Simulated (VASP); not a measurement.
Crystal: K4As.

```
K As
1.0
     5.66322    0.00000    0.00000
     0.00000    5.66322    0.00000
     0.00000    0.00000    8.00900
K As
4 1
Direct
  0.50000 0.00000 0.25000
  0.00000 0.50000 0.75000
  0.50000 0.00000 0.75000
  0.00000 0.50000 0.25000
  0.00000 0.00000 0.00000
```

This cell differs from its parent crystal: atoms taken out.

| Property | Result |
| --- | --- |
| Program | VASP 6.6.1 |
| Task | relaxation of cell and atoms |
| Functional | PBE |
| Potentials or basis | VASP PAW PBE potentials, release 64 (K_sv, As) |
| Cutoff | 500 eV |
| k mesh | 4 × 4 × 2 |
| Occupations | gaussian, width 0.1 eV |
| Spin | no spin polarisation |

At the start: pressure -0.2 GPa; volume 51.37 Å³/atom.

How do energy, volume and symmetry change on relaxing?

Over 8 steps the energy falls by 35.5 meV/atom and the volume is 54.54 Å³/atom (+6.2 %); space group P4/mmm (No. 123, to 0.1 Å) before and after.

The path:
```csv
step,energy change (eV),largest force (eV/Å),pressure (GPa),volume (Å³)
1,0.0000,0.3981,-0.17,256.87
2,-0.0359,0.3446,-0.06,254.89
3,-0.0892,0.1635,0.30,248.92
4,-0.0898,0.1346,0.36,248.05
5,-0.1159,0.1066,0.23,253.42
6,-0.1566,0.0399,-0.08,269.95
7,-0.1594,0.0221,-0.16,275.26
8,-0.1774,0.0139,-0.01,272.72
```

Final structure:
```xyz
5
Lattice="5.7415 0.0000 0.0000 0.0000 5.7415 0.0000 0.0000 0.0000 8.2729" Properties=species:S:1:pos:R:3 pbc="T T T"
K     2.8708    0.0000    1.8240
K     0.0000    2.8708    6.4490
K     2.8708    0.0000    6.4490
K     0.0000    2.8708    1.8240
As    0.0000    0.0000    0.0000
```

Caveat: the k points lie up to 0.38 Å⁻¹ apart in the final cell, too coarse for converged energies and pressures of a metal; the cell differs from its parent crystal (atoms taken out).

Cost: a run of the PBE cell relaxation behind this (5 atoms in its input) took 8 min on one MPI rank of Intel Xeon Platinum 8488C (Sapphire Rapids). Command: `mpirun -np 1 vasp_std > vasp.out`. The host was shared, so the time is rough.
